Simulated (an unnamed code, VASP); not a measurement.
TiCl2F: VASP beside the unnamed code

Contents of INCAR:

```
SYSTEM = TiCl2F
PREC = Accurate ; ENCUT = 600
EDIFF = 1E-7 ; ISMEAR = 0
SIGMA = 0.15 ; LREAL = .FALSE.
LASPH = .TRUE. ; NELM = 200
ALGO = Normal ; ISIF = 3
LWAVE = .FALSE. ; LCHARG = .FALSE.
ISPIN = 2 ; MAGMOM = 1 0 0 0
LORBIT = 11 ; LMAXMIX = 4
GGA = PE ; IBRION = 2
NSW = 36 ; EDIFFG = -0.08
GGA_COMPAT = .FALSE. ; NELMIN = 4
```

The input KPOINTS:

```
Automatic mesh
0
G
  4 4 2
  0 0 0
```

File POSCAR:

```
TiCl2F
1.0
    2.0421871400     -2.8034699300      0.0000000000
    2.0421871400      2.8034699300      0.0000000000
    0.0000000000      0.0000000000      7.5301547900
Ti Cl F
1 2 1
Direct
    0.0000000000      0.0000000000      0.0154111300
    0.0000000000      0.0000000000      0.5728796600
    0.5000000000      0.5000000000      0.8789942100
    0.5000000000      0.5000000000      0.1589690000
```

Input for the unnamed code:

```yaml
crystal:
  lattice:
    - [2.04218714, -2.80346993, 0.0]
    - [2.04218714, 2.80346993, 0.0]
    - [0.0, 0.0, 7.53015479]
  atoms:
    - { symbol: Ti, position: [0.0, 0.0, 0.01541113], spin: 1.0 }
    - { symbol: Cl, position: [0.0, 0.0, 0.57287966] }
    - { symbol: Cl, position: [0.5, 0.5, 0.87899421] }
    - { symbol: F, position: [0.5, 0.5, 0.158969] }
basis:
  ecutwfc: 420
kpoints:
  mp_grid: { grid: [4, 4, 2] }
hamiltonian:
  xc: pbe
scf:
  occupations: { method: gaussian, width: 0.15 }
  lower_state_search: "off"
output:
  forces: true
  stress: true
  eigenvalues: true
  populations: true
magnetization:
  spin_polarized: true
relax:
  adjacent_minimum: "off"
  f_tol: 0.08
  max_steps: 16
  cell: { stress_tol: 0.8 }
```

Alike in both runs: task relaxation of cell and atoms; functional PBE; k mesh 4 × 4 × 2; occupations gaussian, width 0.15 eV; collinear spin.

|  | VASP | unnamed code |
| --- | --- | --- |
| version | VASP 6.6.1 | unnamed code |
| potentials or method | VASP PAW PBE potentials, release 64 (Ti_sv, Cl, F), cutoff 600 eV | scalar-relativistic, plane waves, PAW |
| valence electrons in the cell | 33 | 33 |

|  | VASP | unnamed code | unnamed code less VASP |
| --- | --- | --- | --- |
| gap on the k mesh at the Fermi level, each at its own relaxed structure (eV) | none | none | - |
| net moment per atom (μB) | 0.24 | 0.23 | -0.002 |
| size of the moment on the site where the two differ most (μB) | 0.79 | 0.68 | -0.109 |
| relaxed volume (Å³/atom) | 17.78 | 17.57 | -0.211 |
| relaxed length of the cell vector where the two differ most in proportion (Å) | 8.588 | 8.468 | -0.1195 |

Site moments also hang on the region over which each program counts them. A gap of «none» marks a metal or a gap that the smearing closes.

The k mesh is coarse, so the values compare programs but aren't converged. Noted on VASP's run: the volume moved by over 15 %.

Time and hardware:

|  | VASP | unnamed code |
| --- | --- | --- |
| wall time | not given | 38 s |
| run on | 1 core | 1 thread |
| processor | virtual AMD Turin | Intel Xeon 6975P-C (Granite Rapids) |
| launch command | `mpirun -np 1 vasp_std > vasp.out` | `dft run input.yaml --threads 1 --pin off --max-ram 2560MiB --backend cpu --events-out ev --progress --plain --runs-dir out` |

Each time is that of a single run on a shared host, so it is rough. The unnamed code's time covers its whole relaxation, of 12 steps. The unnamed code was a development build. These times show the scale of the cost.
